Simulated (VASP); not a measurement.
## TaN: single point with PBEsol

TaN:

```
Ta N
1.0
     0.09088    2.27202    2.27202
     2.27202    0.09088    2.27202
     2.27202    2.27202    0.09088
Ta N
1 1
Direct
  0.50000 0.50000 0.50000
  0.00000 0.00000 0.00000
```

* Program: VASP 6.6.1
* Task: single point
* Functional: PBEsol
* Potentials or basis: VASP PAW PBE potentials, release 64 (Ta_pv, N)
* Cutoff: 520 eV
* k mesh: 20 × 20 × 20
* Occupations: gaussian, width 0.15 eV
* Spin: no spin polarisation
* Dipole correction: no
* Further INCAR settings: ALGO = Normal; EDIFF = 1e-06; NBANDS = 15

```
Pressure               : -15.4 GPa
Band gap on the k mesh : zero (bands 8 and 9 overlap by 3.25 eV)
```

Stress tensor (GPa, compression positive):
```
-15.37  -2.18  -2.18
 -2.18 -15.37  -2.18
 -2.18  -2.18 -15.37
```

Levels at points of the mesh, in eV from the Fermi level:
| k point | band 4 | band 5 | band 6 | band 7 | band 8 | band 9 | band 10 | band 11 | band 12 | band 13 |
| --- | --- | --- | --- | --- | --- | --- | --- | --- | --- | --- |
| (0.00, 0.00, 0.00) | -18.44 | -3.86 | -3.49 | -3.49 | -2.63 | -1.71 | -1.71 | 0.13 | 0.13 | 1.39 |
| (0.50, 0.00, 0.00) | -15.53 | -10.01 | -7.64 | -7.06 | 0.99 | 2.42 | 2.55 | 3.69 | 7.20 | 7.42 |
| (0.50, 0.50, 0.00) | -17.16 | -6.50 | -5.21 | -4.62 | -4.28 | 1.96 | 3.24 | 3.51 | 4.19 | 6.54 |
| (0.50, 0.50, 0.50) | -15.71 | -10.11 | -6.88 | -6.88 | 1.54 | 1.54 | 1.61 | 4.01 | 6.87 | 6.87 |

It took 88 s on 1 thread of Intel(R) Xeon(R) Platinum 8559C (Emerald Rapids) (shared host), peak memory 0.36 GiB.

Caveat: the cell stands under tension; the PAW data sets were made with another functional, which shifts forces and pressure a little; spin-orbit coupling is left out, which moves the levels of the heavy elements.
